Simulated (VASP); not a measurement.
# MgO: relaxation of cell and atoms with LDA

MgO:

```
Mg O
1.0
     3.42658    0.00000    0.00000
    -1.71329    2.96750    0.00000
     0.00000    0.00000    4.11259
Mg O
2 2
Direct
  0.66667 0.33333 0.75000
  0.33333 0.66667 0.25000
  0.66667 0.33333 0.25000
  0.33333 0.66667 0.75000
```

```
Program                : VASP 6.6.1
Task                   : relaxation of cell and atoms
Functional             : LDA
Potentials or basis    : VASP PAW LDA potentials, release 64 (Mg, O)
Cutoff                 : 600 eV
k mesh                 : 12 × 12 × 6
Occupations            : gaussian, width 0.01 eV
Spin                   : no spin polarisation
Target pressure        : 3 GPa
Dipole correction      : no
Further INCAR settings : ALGO = Normal; EDIFF = 1e-07; IBRION = 2; EDIFFG = -0.001; NSW = 80; ISIF = 3
```

* Relaxed volume: 10.32 Å³/atom
* Relaxed cell: a = 3.411 Å, b = 3.411 Å, c = 4.098 Å, α = 90.00°, β = 90.00°, γ = 120.00°
* Space group after relaxing (to 0.1 Å): P6_3/mmc (No. 194)
* Energy change on relaxing (the run minimises the enthalpy): +1.6 meV/atom
* Ionic steps: 7
* Pressure after relaxing: 3.0 GPa
* Band gap on the k mesh: 3.66 eV

The path:
| step | energy change (eV) | largest force (eV/Å) | pressure (GPa) | volume (Å³) |
| --- | --- | --- | --- | --- |
| 1 | 0.0000 | 0.0000 | 1.03 | 41.82 |
| 2 | 0.0120 | 0.0000 | 4.01 | 41.05 |
| 3 | 0.0065 | 0.0000 | 3.00 | 41.30 |
| 4 | 0.0067 | 0.0000 | 3.04 | 41.29 |
| 5 | 0.0064 | 0.0000 | 2.98 | 41.30 |
| 6 | 0.0064 | 0.0000 | 2.98 | 41.31 |
| 7 | 0.0065 | 0.0000 | 3.00 | 41.30 |

Final structure:
```
CELL_PARAMETERS angstrom
3.41136 0.00000 0.00000
-1.70568 2.95433 0.00000
0.00000 0.00000 4.09773
ATOMIC_POSITIONS crystal
Mg 0.66667 0.33333 0.75000
Mg 0.33333 0.66667 0.25000
O 0.66667 0.33333 0.25000
O 0.33333 0.66667 0.75000
```

Levels at points of the mesh, in eV from the valence-band top:
```
           k point  band 6  band 7  band 8  band 9  band 10  band 11
(0.00, 0.00, 0.00)   -0.90   -0.90    0.00    3.66     9.75    12.55
(0.50, 0.00, 0.00)   -2.11   -1.43   -0.57    7.00     9.57     9.82
(0.00, 0.00, 0.50)   -1.42   -1.42   -1.42    6.68     6.68    13.06
(0.50, 0.00, 0.50)   -1.68   -0.93   -0.93    7.36     7.36    12.49
```

Wall time 3.6 min on 1 thread of Intel Xeon 8259CL, with other jobs on the host, peak memory 0.19 GiB.

Caveat: the cell is relaxed towards a set pressure, so the run minimises the enthalpy, not the energy. A k mesh can miss the band edges.
